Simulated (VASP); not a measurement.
# Si4C5 in VASP: single point with LDA

Aim: the single point of Si4C5 with LDA.

Everything below comes from runs of VASP 6.6.1. Logs are shortened: lines on timing, memory, paths and dates and some standing lists are left out, and cuts for length are marked.

## (1) The cell of the first run

The cell holds a slab with vacuum, 9 atoms: a = 3.056 Å, b = 3.056 Å, c = 23.638 Å, α = 90.00°, β = 90.00°, γ = 120.00°.

## (2) Single point, LDA, collinear spin

Input file INCAR:

```
PREC = Accurate
ENCUT = 520
EDIFF = 1E-6
ISMEAR = 0
SIGMA = 0.05
LREAL = F
LASPH = T
NELM = 150
ALGO = Normal
ISIF = 2
LWAVE = F
LCHARG = F
ISPIN = 2
MAGMOM = 0 0 0 0 2 0 0 0 0
LORBIT = 11
LDIPOL = T
IDIPOL = 3
DIPOL = 0.5 0.5 0.366
GGA = CA
NBANDS = 32
```

Input file KPOINTS:

```
Automatic mesh
0
Gamma
  9 9 1
```

Input file POSCAR:

```
Si4C5
1.0
    3.0563072983      0.0000000000      0.0000000000
   -1.5281536492      2.6468397621      0.0000000000
    0.0000000000      0.0000000000     23.6378374631
C Si
5 4
Direct
    0.3333333333      0.6666666667      0.1692202176
    0.6666666667      0.3333333333      0.2753282571
    0.3333333333      0.6666666667      0.3826369403
    0.6666666667      0.3333333333      0.4898183375
    0.5000000000      1.3333333333      0.5609624323
    0.6666666667      0.3333333333      0.1955786881
    0.3333333333      0.6666666667      0.3016867276
    0.6666666667      0.3333333333      0.4074705945
    0.3333333333      0.6666666667      0.5134918743
```

Potentials or basis: VASP PAW LDA potentials, release 64 (C, Si).

On the command line:

```sh
> cat potpaw_LDA.64/C/POTCAR potpaw_LDA.64/Si/POTCAR > POTCAR
> mpirun -np 1 vasp_std > vasp.out
```

OUTCAR:

```text
PREC = Accurate
   ENCUT = 520
   EDIFF = 1E-6
   ISMEAR = 0
   LREAL = F
   LASPH = T
   NELM = 150
   ISIF = 2
   ISPIN = 2
   LORBIT = 11
   GGA = CA

 ion  position               nearest neighbor table
   1  0.333  0.667  0.169-   6 1.87   6 1.87   6 1.87
   2  0.667  0.333  0.275-   7 1.87   7 1.87   7 1.87   6 1.89
   3  0.333  0.667  0.383-   8 1.86   8 1.86   8 1.86   7 1.91
   4  0.667  0.333  0.490-   5 1.76   9 1.85   9 1.85   9 1.85   8 1.95
   5  0.500  0.333  0.561-   9 1.75   4 1.76   9 2.15   9 2.49
   6  0.667  0.333  0.196-   1 1.87   1 1.87   1 1.87   2 1.89   7 3.07   7 3.07   7 3.07
   7  0.333  0.667  0.302-   2 1.87   2 1.87   2 1.87   3 1.91   8 3.06   8 3.06   8 3.06   6 3.07
                             6 3.07   6 3.07
   8  0.667  0.333  0.407-   3 1.86   3 1.86   3 1.86   4 1.95   7 3.06   7 3.06   7 3.06   9 3.07
                             9 3.07   9 3.07
   9  0.333  0.667  0.513-   5 1.75   4 1.85   4 1.85   4 1.85   5 2.15   5 2.49   8 3.07   8 3.07
                             8 3.07

  LATTYP: Found a hexagonal cell.
 ALAT       =     3.0563072983
 C/A-ratio  =     7.7341167481

  Lattice vectors:

 A1 = (   3.0563072983,   0.0000000000,   0.0000000000)
 A2 = (  -1.5281536492,   2.6468397621,   0.0000000000)
 A3 = (   0.0000000000,   0.0000000000,  23.6378374631)

Analysis of symmetry for initial positions (statically):
=====================================================================
 Subroutine PRICEL returns:
 Original cell was already a primitive cell.

 Routine SETGRP: Setting up the symmetry group for a
 hexagonal supercell.

 Subroutine GETGRP returns: Found  1 space group operations
 (whereof  1 operations were pure point group operations)
 out of a pool of 24 trial point group operations.

The static configuration has the point symmetry C_1 .

Analysis of symmetry for dynamics (positions and initial velocities):
=====================================================================
 Subroutine PRICEL returns:
 Original cell was already a primitive cell.

 Routine SETGRP: Setting up the symmetry group for a
 hexagonal supercell.

 Subroutine GETGRP returns: Found  1 space group operations
 (whereof  1 operations were pure point group operations)
 out of a pool of 24 trial point group operations.

The dynamic configuration has the point symmetry C_1 .

Analysis of structural, dynamic, and magnetic symmetry:
=====================================================================
 Subroutine PRICEL returns:
 Original cell was already a primitive cell.

 Routine SETGRP: Setting up the symmetry group for a
 hexagonal supercell.

 Subroutine GETGRP returns: Found  1 space group operations
 (whereof  1 operations were pure point group operations)
 out of a pool of 24 trial point group operations.

The overall configuration has the point symmetry C_1 .

 Subroutine INISYM returns: Found  1 space group operations
 (whereof  1 operations are pure point group operations),
 and found     1 'primitive' translations

----------------------------------------------------------------------------------------

                                     Primitive cell

  volume of cell :     191.2196

  direct lattice vectors                    reciprocal lattice vectors
     3.056307298  0.000000000  0.000000000     0.327192230  0.188904522  0.000000000
    -1.528153649  2.646839762  0.000000000     0.000000000  0.377809044  0.000000000
     0.000000000  0.000000000 23.637837463     0.000000000  0.000000000  0.042305054

  length of vectors
     3.056307298  3.056307298 23.637837463     0.377809044  0.377809044  0.042305054

  position of ions in fractional coordinates (direct lattice)
     0.333333333  0.666666667  0.169220218
     0.666666667  0.333333333  0.275328257
     0.333333333  0.666666667  0.382636940
     0.666666667  0.333333333  0.489818337
     0.500000000  0.333333333  0.560962432
     0.666666667  0.333333333  0.195578688
     0.333333333  0.666666667  0.301686728
     0.666666667  0.333333333  0.407470594
     0.333333333  0.666666667  0.513491874

  ion indices of the primitive-cell ions
   primitive index   ion index
                 1           1
                 2           2
                 3           3
                 4           4
                 5           5
                 6           6
                 7           7
                 8           8
[... 72 lines left out ...]
   NELM   =    150;   NELMIN=  2; NELMDL= -5     # of ELM steps
   EDIFF  = 0.1E-05   stopping-criterion for ELM
   LREAL  =      F    real-space projection
   EDIFFG = 0.1E-04   stopping-criterion for IOM
   NSW    =      0    number of steps for IOM
   IBRION =     -1    ionic relax: 0-MD 1-quasi-New 2-CG
   NFREE  =      0    steps in history (QN), initial steepest desc. (CG)
   ISIF   =      2    stress and relaxation
   ISYM   =      2    0-nonsym 1-usesym 2-fastsym
   POTIM  = 0.5000    time-step for ionic-motion
   TEBEG  =    0.0;   TEEND  =   0.0 temperature during run
   PSTRESS=    0.0 pullay stress
   NELECT =      36.0000    total number of electrons
   NUPDOWN=      -1.0000    fix difference up-down
   EMIN   =  10.00;   EMAX   =-10.00  energy-range for DOS
   EFERMI =   0.00;   METHOD = LEGACY
   ISMEAR =     0;   SIGMA  =   0.05  broadening in eV -4-tet -1-fermi 0-gaus
   EFERMI_NEDOS =   21; number of points for ismear=-14 and -15
   IALGO  =     38    algorithm
   IMIX   =      4    mixing-type and parameters
     AMIX     =   0.40;   BMIX     =  1.00
     AMIX_MAG =   1.60;   BMIX_MAG =  1.00
  volume/ion in A,a.u.               =      21.25       143.38
  Fermi-wavevector in a.u.,A,eV,Ry     =   0.938278  1.773088 11.978101  0.880366
  Thomas-Fermi vector in A             =   2.065474
   LORBIT       =     11    0 simple, 1 ext, 2 COOP (PROOUT), +10 PAW based schemes
   GGA     = CA    functional components
   LHFCALC =     F    Hartree Fock is set to
   AEXX    =    0.0000 exact exchange contribution
   IVDW    =     0    specifies the selected vdW correction
   LEPSILON=     F    determine dielectric tensor
   LRPA    =     F    only Hartree local field effects (RPA)
 spin polarized calculation
 Gauss-broadening in eV      SIGMA  =   0.05
  energy-cutoff  :      520.00
  volume of cell :      191.22
 maximum number of plane-waves:      5187
   NGX = 11   NGY = 11   NGZ = 87

 number of electron      35.9999997 magnetization       0.1867625

 dipolmoment           0.000000      0.000000     -0.007982 electrons x Angstroem

 number of electron      35.9999997 magnetization      -0.9698381

 dipolmoment           0.000000      0.000000      0.019686 electrons x Angstroem

 Free energy of the ion-electron system (eV)
  ---------------------------------------------------
  ext. energy  EPLUGINS =         0.00000000
  ---------------------------------------------------
  free energy    TOTEN  =       -68.32984988 eV

  energy without entropy =      -68.32634433  energy(sigma->0) =      -68.32809710

 E-fermi :   0.6301     XC(G=0):  -6.0595

 val. band max:        0.6295313820   @ k =   0.0000   0.2222   0.0000
 cond. band min:       0.6525982310   @ k =   0.0000   0.1111   0.0000
 fundamental gap:      0.0230668489
 Fermi energy:         0.6301042465

 spin component 1

 k-point     1 :       0.0000    0.0000    0.0000
  band No.  band energies     occupation
      1     -17.0709      1.00000
      2     -15.6164      1.00000
      3     -14.2762      1.00000
      4     -12.1665      1.00000
      5     -10.3665      1.00000
      6      -7.1474      1.00000
[... 781 lines left out ...]
     29       8.4662      0.00000
     30       9.3146      0.00000

 [... further k-points ...]

 spin component 2

 k-point     1 :       0.0000    0.0000    0.0000
  band No.  band energies     occupation
      1     -17.0940      1.00000
      2     -15.6671      1.00000
      3     -14.3915      1.00000
      4     -12.4736      1.00000
      5     -10.4241      1.00000
      6      -7.2963      1.00000
[... 781 lines left out ...]
     29       8.3629      0.00000
     30       9.1456      0.00000

 [... further k-points ...]

 [bands above 30 left out]

------------------------ aborting loop because EDIFF is reached ----------------------------------------

 vacuum level on the upper side and lower side of the slab       (xc-potential included)         0.207        -0.223

  FORCE on cell =-STRESS in cart. coord.  units (eV):
  Direction    XX          YY          ZZ          XY          YZ          ZX
  --------------------------------------------------------------------------------------
  -------------------------------------------------------------------------------------
  Total        4.2163255     -0.1022670     -0.4154855     -3.2100070     -1.0700117      1.6385532
  in kB       35.3274509     -0.8568675     -3.4812406    -26.8957801     -8.9653383     13.7289939
  external PRESSURE =      10.3297809 kB  Pullay stress =       0.0000000 kB

 VOLUME and BASIS-vectors are now :
 -----------------------------------------------------------------------------
  energy-cutoff  :      520.00
  volume of cell :      191.22
      direct lattice vectors                 reciprocal lattice vectors
     3.056307298  0.000000000  0.000000000     0.327192230  0.188904522  0.000000000
    -1.528153649  2.646839762  0.000000000     0.000000000  0.377809044  0.000000000
     0.000000000  0.000000000 23.637837463     0.000000000  0.000000000  0.042305054

 POSITION                                       TOTAL-FORCE (eV/Angst)
 -----------------------------------------------------------------------------------
     -0.00000      1.76456      4.00000        -0.000893      0.000435      2.514070
      1.52815      0.88228      6.50816         0.002979     -0.001187      1.043635
     -0.00000      1.76456      9.04471        -0.054271      0.020368     -0.176773
      1.52815      0.88228     11.57825         1.295108     -0.512238     -2.349692
      1.01877      0.88228     13.25994         1.213712     -1.073872      0.059310
      1.52815      0.88228      4.62306        -0.000037     -0.000527     -2.976647
     -0.00000      1.76456      7.13122        -0.023923      0.001276     -0.556824
      1.52815      0.88228      9.63172        -0.288509      0.035699      0.449101
     -0.00000      1.76456     12.13784        -2.144166      1.530046      1.993820
 -----------------------------------------------------------------------------------
    total drift:                                0.000035      0.000007      0.000388

  FREE ENERGIE OF THE ION-ELECTRON SYSTEM (eV)
  ---------------------------------------------------
  free  energy   TOTEN  =       -68.3298498804 eV

  energy  without entropy=      -68.3263443294  energy(sigma->0) =      -68.32809710

 vacuum level on the upper side and lower side of the slab         7.442         7.002

 total charge

# of ion       s       p       d       tot
------------------------------------------
    1        0.858   1.556   0.000   2.413
    2        0.838   1.717   0.000   2.555
    3        0.835   1.726   0.000   2.561
    4        0.843   1.720   0.000   2.564
    5        0.980   1.282   0.000   2.262
    6        0.715   0.997   0.000   1.712
    7        0.715   0.982   0.000   1.697
    8        0.718   0.964   0.000   1.681
    9        0.708   1.014   0.000   1.722
--------------------------------------------------
tot          7.209  11.957   0.000  19.166

 magnetization (x)

# of ion       s       p       d       tot
------------------------------------------
    1       -0.043  -0.311   0.000  -0.354
    2       -0.007  -0.045   0.000  -0.052
    3       -0.001  -0.008   0.000  -0.009
    4       -0.001  -0.009   0.000  -0.010
    5       -0.002  -0.030   0.000  -0.032
    6        0.002   0.002   0.000   0.004
    7       -0.004  -0.005   0.000  -0.008
    8       -0.001  -0.000   0.000  -0.001
    9       -0.002  -0.003   0.000  -0.004
--------------------------------------------------
tot         -0.058  -0.408   0.000  -0.466
```

It took 15 min on 1 thread of Intel Xeon Platinum 8488C (Sapphire Rapids), shared host; peak memory 0.48 GiB.

What came out:

| Item | Value |
| --- | --- |
| Free energy | -68.3298 eV |
| Largest force | 3.304 eV/Å |
| Net moment | -0.97 μB per cell |
| Site moments | C -0.35, -0.05, -0.01, -0.03 (each value once); Si +0.00, -0.01, -0.00 (each value once) μB |
| Valence electrons inside the program's atomic spheres | C 2.41, 2.56, 2.26 (each value once); Si 1.71, 1.70, 1.68, 1.72 |

Forces on the atoms (eV/Å):
```
C   -0.001  0.000  2.514
C    0.003 -0.001  1.044
C   -0.054  0.020 -0.177
C    1.295 -0.512 -2.350
C    1.214 -1.074  0.059
Si   0.000 -0.001 -2.977
Si  -0.024  0.001 -0.557
Si  -0.289  0.036  0.449
Si  -2.144  1.530  1.994
```

Levels at points of the mesh, in eV from the Fermi level:
Spin up:
| k point | band 15 | band 16 | band 17 | band 18 | band 19 | band 20 | band 21 | band 22 |
| --- | --- | --- | --- | --- | --- | --- | --- | --- |
| (0.00, 0.00, 0.00) | -0.40 | 0.19 | 0.19 | 0.21 | 1.42 | 2.21 | 4.02 | 4.36 |
Spin down:
| k point | band 16 | band 17 | band 18 | band 19 | band 20 | band 21 | band 22 | band 23 |
| --- | --- | --- | --- | --- | --- | --- | --- | --- |
| (0.00, 0.00, 0.00) | -0.28 | -0.27 | 0.13 | 1.37 | 2.18 | 3.99 | 4.33 | 5.29 |

Caveat: a moment this small can come from the mesh or the smearing.
